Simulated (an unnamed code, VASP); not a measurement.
# Two plane-wave programs on In3B2H3

```xyz
8
Lattice="4.7536 0.0000 0.0000 -2.3768 4.1167 0.0000 0.0000 0.0000 8.9786" Properties=species:S:1:pos:R:3 pbc="T T T"
In    0.0000    0.0000    2.9714
In    0.0000    0.0000    6.0071
In    0.0000    0.0000    0.0000
B     0.0000    2.7445    4.4893
B     2.3768    1.3722    4.4893
H     2.3768    0.0000    4.4893
H    -1.1884    2.0584    4.4893
H     1.1884    2.0584    4.4893
```

Alike in both runs: functional PBE; k mesh 3 × 3 × 2; occupations gaussian, width 0.15 eV; no spin polarisation.

The unnamed code relaxed the structure, and its values are those at the end. VASP's run is a single point on that final structure, the one shown.

|  | VASP | unnamed code |
| --- | --- | --- |
| version | VASP 6.6.1 | unnamed code |
| potentials or method | VASP PAW PBE potentials, release 64 (In_d, B, H) | scalar-relativistic, plane waves, PAW |
| plane-wave cutoff (eV) | 500 | 420 |
| valence electrons in the cell | 48 | 48 |

VASP gave:

- gap on the k mesh at the Fermi level (eV): none
- pressure (GPa): -0.1

Estimate the unnamed code's values.

gap on the k mesh at the Fermi level (eV): none; pressure (GPa): 0.0.

A gap of «none» marks a metal or a gap that the smearing closes.

The k mesh is coarse, so the values compare programs but aren't converged.

Time and hardware:

|  | unnamed code | VASP |
| --- | --- | --- |
| wall time | 40 s | not given |
| run on | 1 thread | 1 core |
| processor | Intel Xeon at 2.7 GHz | Intel Xeon 8259CL |
| launch command | `dft run input.yaml --threads 1 --pin off --max-ram 2560MiB --backend cpu --events-out ev --progress --plain --runs-dir out` | `mpirun -np 1 vasp_std > vasp.out` |

Each run was timed once on a host shared with other jobs, which can slow it. The unnamed code's time covers its whole relaxation, of 11 steps. The unnamed code was a development build. These times show the scale of the cost.
